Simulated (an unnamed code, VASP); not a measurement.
## Cs2Be in VASP and in the unnamed code

```
Cs Be
1.0
     0.00000    4.53879    4.53879
     4.53879    0.00000    4.53879
     4.53879    4.53879    0.00000
Cs Be
2 1
Cartesian
  2.2694 2.2694 2.2694
  6.8082 6.8082 6.8082
  0.0000 0.0000 0.0000
```

Alike in both runs: functional PBE; k mesh 10 × 10 × 10; occupations gaussian, width 0.1 eV; no spin polarisation.

The unnamed code relaxed the structure, and its values are those at the end. VASP's run is a single point on that final structure, the one shown.

|  | VASP | unnamed code |
| --- | --- | --- |
| version | VASP 6.6.1 | unnamed code |
| potentials or method | VASP PAW PBE potentials, release 64 (Cs_sv, Be) | scalar-relativistic, plane waves, PAW |
| plane-wave cutoff (eV) | 520 | 420 |
| valence electrons in the cell | 20 | 20 |

|  | VASP | unnamed code | unnamed code less VASP |
| --- | --- | --- | --- |
| gap on the k mesh at the Fermi level (eV) | none | none | - |
| pressure (GPa) | 0.0 | 0.0 | 0.00 |

A gap of «none» marks a metal or a gap that the smearing closes.

Spin-orbit coupling is off throughout.

Run times:

|  | VASP | unnamed code |
| --- | --- | --- |
| wall time | not given | 15 s |
| run on | 1 core | 1 thread |
| processor | Intel Xeon 8259CL | Intel Xeon 6975P-C (Granite Rapids) |
| launch command | `mpirun -np 1 vasp_std > vasp.out` | `dft run input.yaml --threads 1 --pin off --max-ram 2560MiB --backend cpu --events-out ev --progress --plain --runs-dir out` |

Each run was timed once on a host shared with other jobs, which can slow it. The unnamed code's time covers its whole relaxation, of 4 steps. The unnamed code was a development build. These times show the scale of the cost.
